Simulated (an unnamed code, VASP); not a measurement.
**In2Se3 in VASP and in the unnamed code**

```
Se In
1.0
     3.99322    0.00000    0.00000
    -1.99661    3.45823    0.00000
     0.00000    0.00000   37.30000
Se In
3 2
Direct
  0.33333 0.66667 0.18589
  0.66667 0.33333 0.28679
  0.33333 0.66667 0.36667
  0.66667 0.33333 0.21962
  0.00000 0.00000 0.33112
```

Alike in both runs: functional PBEsol; dispersion D4; k mesh 12 × 12 × 1; occupations gaussian, width 0.03 eV; no spin polarisation.

The unnamed code relaxed the structure, and its values are those at the end. VASP's run is a single point on that final structure, the one shown.

|  | VASP | unnamed code |
| --- | --- | --- |
| version | VASP 6.6.1 | unnamed code |
| potentials or method | VASP PAW PBE potentials, release 64 (Se, In_d) | scalar-relativistic, plane waves, PAW |
| plane-wave cutoff (eV) | 400 | 420 |
| valence electrons in the cell | 44 | 74 |

|  | VASP | unnamed code | unnamed code less VASP |
| --- | --- | --- | --- |
| gap on the k mesh at the Fermi level (eV) | 0.83 | 0.84 | +0.011 |
| least direct gap on the mesh (eV) | 0.90 | 0.91 | +0.013 |
| rms of the force components (eV/Å) | 0.007 | 0.001 | -0.0053 |

VASP's potentials were made for PBE, not for PBEsol, and the unnamed code warns of the same on its side. VASP's potentials hold 44 valence electrons a cell and the unnamed code's 74, so a difference there can come from the potentials and not from the codes. The unnamed code's warnings: slab cell height set, structure snapped to symmetry.

Run times:

- unnamed code: 118 s of wall time on 2 threads of an Intel Xeon Platinum 8488C (Sapphire Rapids), started by `dft run input.yaml --threads 2 --pin off --max-ram 5120MiB --backend cpu --events-out ev --progress --plain --runs-dir out`.

Each run was timed once on a host shared with other jobs, which can slow it. The unnamed code's time covers its whole relaxation, of 7 steps. The unnamed code was a development build.
